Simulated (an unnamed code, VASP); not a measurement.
# One calculation of ZnSi2N2, two programs

Contents of INCAR:

```
SYSTEM = ZnSi2N2
PREC = Accurate
ENCUT = 600
EDIFF = 1E-6
ISMEAR = 0
SIGMA = 0.1
LREAL = .FALSE.
LASPH = .TRUE.
NELM = 60
ALGO = Normal
ISIF = 3
LWAVE = .FALSE.
LCHARG = .FALSE.
GGA = PE
IBRION = 2
NSW = 100
EDIFFG = -0.01
```

KPOINTS

```
Automatic mesh
0
G
  12 12 6
  0 0 0
```

The input POSCAR:

```
ZnSi2N2
1.0
    3.2132580385      0.0000000000      0.0000000000
    0.0000000000      3.2132580385      0.0000000000
    0.0000000000      0.0000000000      6.2663874947
Zn Si N
1 2 2
Direct
    0.0000000000      0.0000000000      0.0000000000
    0.5000000000      0.5000000000      0.3099027357
    0.5000000000      0.5000000000      0.6900972643
    0.0000000000      0.5000000000      0.5000000000
    0.5000000000      0.0000000000      0.5000000000
```

Input for the unnamed code:

```yaml
crystal:
  lattice:
    - [3.2132580385, 0.0, 0.0]
    - [0.0, 3.2132580385, 0.0]
    - [0.0, 0.0, 6.2663874947]
  atoms:
    - { symbol: Zn, position: [0.0, 0.0, 0.0] }
    - { symbol: Si, position: [0.5, 0.5, 0.3099027357] }
    - { symbol: Si, position: [0.5, 0.5, 0.6900972643] }
    - { symbol: "N", position: [0.0, 0.5, 0.5] }
    - { symbol: "N", position: [0.5, 0.0, 0.5] }
basis:
  ecutwfc: 420
kpoints:
  mp_grid: { grid: [12, 12, 6] }
hamiltonian:
  xc: pbe
scf:
  occupations: { method: gaussian, width: 0.1 }
output:
  forces: true
  stress: true
  eigenvalues: true
  write_density: true
  write_potential: true
  elf: true
  volumetric_format: npy
relax:
  adjacent_minimum: "off"
  f_tol: 0.01
  max_steps: 80
  cell: { stress_tol: 0.05 }
```

Change from the starting cell: species swapped into the CeMg2Si2 type (P4/mmm, No. 123).

Alike in both runs: task relaxation of cell and atoms; functional PBE; k mesh 12 × 12 × 6; occupations gaussian, width 0.1 eV; no spin polarisation.

|  | VASP | unnamed code |
| --- | --- | --- |
| version | VASP 6.6.1 | unnamed code |
| potentials or method | VASP PAW PBE potentials, release 64 (Zn, Si, N) | scalar-relativistic, plane waves, PAW |
| plane-wave cutoff (eV) | 600 | 420 |
| valence electrons in the cell | 30 | 30 |

```tsv
	VASP	unnamed code	unnamed code less VASP
gap on the k mesh at the Fermi level, each at its own relaxed structure (eV)	none	none	-
relaxed volume (Å³/atom)	13.02	13.04	+0.019
relaxed length of the cell vector where the two differ most in proportion (Å)	6.276	6.285	+0.0093
```

A gap of «none» marks a metal or a gap that the smearing closes.

Run times:

- unnamed code: 66 s of wall time on 1 thread of an Intel Xeon at 2.7 GHz, started by `dft run input.yaml --threads 1 --pin off --max-ram 2560MiB --backend cpu --events-out ev --progress --plain --runs-dir out`.

Each time is that of a single run on a host shared with other jobs, which can slow it. The unnamed code's time covers its whole relaxation, of 5 steps. The unnamed code was a development build. These times show the scale of the cost.
